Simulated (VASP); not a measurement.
Here is a VASP 6.6.1 calculation.

INCAR

```
SYSTEM = Ce
ALGO     = Normal         ! electronic algorithm
EDIFF    = 1E-6           ! SCF threshold, eV
ENCUT    = 500            ! plane-wave cutoff, eV
GGA      = PE             ! functional
GGA_COMPAT= .FALSE.      
ISIF     = 2              ! what is computed and relaxed
ISMEAR   = 0              ! smearing method
ISPIN    = 2              ! spin polarisation
LASPH    = .TRUE.         ! aspherical terms in the spheres
LCHARG   = .FALSE.        ! write CHGCAR
LMAXMIX  = 6              ! l up to which the mixer works
LORBIT   = 11             ! projections on sites
LREAL    = .FALSE.        ! projectors in reciprocal space
LWAVE    = .FALSE.        ! write WAVECAR
MAGMOM   = 1              ! initial moments
NBANDS   = 16             ! bands
NELM     = 200            ! most SCF steps
PREC     = Accurate       ! precision mode
SIGMA    = 0.2            ! smearing width, eV
```

File KPOINTS:

```
k-points
0
G
  11 11 11
  0 0 0
```

File POSCAR:

```
Ce
1.0
    0.0000000000      2.3680617045      2.3680617045
    2.3680617045      0.0000000000      2.3680617045
    2.3680617045      2.3680617045      0.0000000000
Ce
1
Direct
    0.0000000000      0.0000000000      0.0000000000
```

Potentials or basis: VASP PAW PBE potentials, release 64 (Ce).

Run with:

```sh
$ cat potpaw_PBE.64/Ce/POTCAR > POTCAR
$ mpirun -np 1 vasp_std > vasp.out
```

Q: What does it give for the band gap on the k mesh?

A: Zero (filled and empty bands overlap).

Q: Estimate the pressure.

A: 0.0 GPa.

Caveat: the magnetic or orbital state may not be the lowest; the moments typed at the start vanished in this run; spin-orbit coupling is left out, which moves the levels of the heavy elements; semilocal functionals describe open f shells poorly, which spoils levels, moments and volumes. The state reached can hang on the start; a lower one may exist.

Time and hardware: the PBE single point behind this took 34 s of wall time on one MPI rank of Intel Xeon 8481C. The host was shared with other jobs.
